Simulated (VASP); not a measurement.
A run of VASP 6.6.1:

INCAR

```
SYSTEM = PtSe2
  PREC = Accurate
  ENCUT = 520
  EDIFF = 1E-6
  ISMEAR = 0
  SIGMA = 0.15
  LREAL = .False.
  LASPH = .True.
  NELM = 60
  ALGO = Fast
  ISIF = 2
  LWAVE = .False.
  LCHARG = .False.
  GGA = PS
  NBANDS = 18
```

Contents of KPOINTS:

```
Automatic mesh
0
Gamma
  12 12 10
  0 0 0
```

Contents of POSCAR:

```
PtSe2
1.0
    3.7240006046      0.0000000000      0.0000000000
   -1.8620003023      3.0315743797      0.0000000000
    0.0000000000      0.0000000000      5.0620000000
Pt Se
1 2
Direct
    0.0000000000      0.0000000000      0.0000000000
    0.3333333333      0.6666666667      0.2500000000
    0.6666666667      0.3333333333      0.7500000000
```

Potentials or basis: VASP PAW PBE potentials, release 64 (Pt, Se).

The run is started by

```sh
$ cat potpaw_PBE.64/Pt/POTCAR potpaw_PBE.64/Se/POTCAR > POTCAR
$ mpirun -np 1 vasp_std > vasp.out
```

Hardware: 1 thread of Oxide Virtual Turin-like Processor, on a shared host.

Q: How long does it take, and how much memory?

A: Wall time 8.4 min on 1 thread of Oxide Virtual Turin-like Processor (shared host), peak memory 0.47 GiB. Counts: scf iterations 13, k points 398.
